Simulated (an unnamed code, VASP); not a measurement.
# Sc3Al: VASP beside the unnamed code

```
CELL_PARAMETERS angstrom
3.82174 0.00000 0.00000
0.00000 3.82174 0.00000
0.00000 0.00000 5.73260
ATOMIC_POSITIONS crystal
Sc 0.50000 0.00000 0.50000
Sc 0.00000 0.50000 0.50000
Sc 0.50000 0.50000 0.00000
Al 0.00000 0.00000 0.00000
```

Alike in both runs: task single point; functional PBEsol; k mesh 12 × 12 × 12; occupations gaussian, width 0.15 eV; no spin polarisation.

|  | VASP | unnamed code |
| --- | --- | --- |
| version | VASP 6.6.1 | unnamed code |
| potentials or method | VASP PAW PBE potentials, release 64 (Sc_sv, Al) | scalar-relativistic, plane waves, PAW |
| plane-wave cutoff (eV) | 520 | 420 |
| valence electrons in the cell | 36 | 36 |

|  | VASP | unnamed code | unnamed code less VASP |
| --- | --- | --- | --- |
| gap on the k mesh at the Fermi level (eV) | none | none | - |
| pressure (GPa) | 4.4 | 4.3 | -0.11 |
| traceless stress, the component that is largest in VASP (GPa) | -17.74 | -17.68 | +0.054 |

VASP's potentials were made for PBE, not for PBEsol. A gap of «none» marks a metal or a gap that the smearing closes. With one functional, cell and mesh, what is left measures potentials, basis and numerics.

Cost of the runs:

|  | VASP | unnamed code |
| --- | --- | --- |
| wall time | not given | 18 s |
| run on | 1 core | 1 thread |
| processor | Intel Xeon 6975P-C (Granite Rapids) | Intel Xeon at 2.7 GHz |
| launch command | `mpirun -np 1 vasp_std > vasp.out` | `dft run input.yaml --threads 1 --pin off --max-ram 2560MiB --backend cpu --events-out ev --progress --plain --runs-dir out` |

Each run was timed once on a host shared with other jobs, which can slow it. A time includes anything else that the run computed. The unnamed code was a development build.
